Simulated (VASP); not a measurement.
# CoOs2: relaxation of cell and atoms with PBE

Crystal: CoOs2.

```xyz
3
Lattice="4.2352 0.0000 0.0000 -2.1176 3.6678 0.0000 0.0000 0.0000 2.6783" Properties=species:S:1:pos:R:3 pbc="T T T"
Co    0.0000    0.0000    0.0000
Os    0.0000    2.4452    1.3392
Os    2.1176    1.2226    1.3392
```

```yaml
Program: VASP 6.6.1
Task: relaxation of cell and atoms
Functional: PBE
Potentials_or_basis: VASP PAW PBE potentials, release 64 (Co, Os)
Cutoff: 600 eV
k_mesh: 12 × 12 × 18
Occupations: gaussian, width 0.1 eV
Spin: no spin polarisation
Dipole_correction: no
Further_INCAR_settings: ALGO = Fast; EDIFF = 1e-06; IBRION = 2; EDIFFG = -0.01; NSW = 100; ISIF = 3
```

The relaxed volume is 13.81 Å³/atom and the relaxed cell is a = 4.245 Å, b = 4.245 Å, c = 2.655 Å, α = 90.00°, β = 90.00°, γ = 120.00°. The space group after relaxing (to 0.1 Å) is P6/mmm (No. 191). The energy gained by relaxing is 1.2 meV/atom and the ionic steps are 5. The pressure after relaxing is 0.0 GPa and the band gap on the k mesh is zero (an odd number of electrons rules out a gap without spin polarisation).

Step by step:
```csv
step,energy change (eV),largest force (eV/Å),pressure (GPa),volume (Å³)
1,0.0000,0.0000,-0.69,41.61
2,-0.0025,0.0000,1.44,41.24
3,-0.0035,0.0000,0.65,41.37
4,-0.0025,0.0000,-1.51,41.62
5,-0.0037,0.0000,0.03,41.44
```

Final structure:
```yaml
crystal:
  lattice:
    - [4.24507, 0.00000, 0.00000]
    - [-2.12254, 3.67634, 0.00000]
    - [0.00000, 0.00000, 2.65544]
  atoms:
    - { symbol: Co, position: [0.00000, 0.00000, 0.00000] }
    - { symbol: Os, position: [0.33333, 0.66667, 0.50000] }
    - { symbol: Os, position: [0.66667, 0.33333, 0.50000] }
```

Levels at points of the mesh, in eV from the Fermi level:
```
           k point  band 10  band 11  band 12  band 13  band 14  band 15  band 16
(0.00, 0.00, 0.00)    -1.64    -1.18    -1.18    -1.10    -1.10     1.81     1.81
(0.50, 0.00, 0.00)    -1.00    -0.90    -0.39     0.07     0.25     0.99     1.74
(0.00, 0.00, 0.50)    -2.14    -0.22    -0.22     0.76     0.76     0.91     3.91
(0.50, 0.00, 0.50)    -1.33    -0.75     0.01     0.52     1.15     2.93     3.12
```

It took 10 min on 1 thread of AMD EPYC 7R13 Processor (Zen 3), with other jobs on the host, peak memory 0.29 GiB.

Caveat: spin-orbit coupling is left out, which moves the levels of the heavy elements; the run has no spin polarisation. Spin polarisation is off, so any magnetic state and its effect on volume and gap are missing.
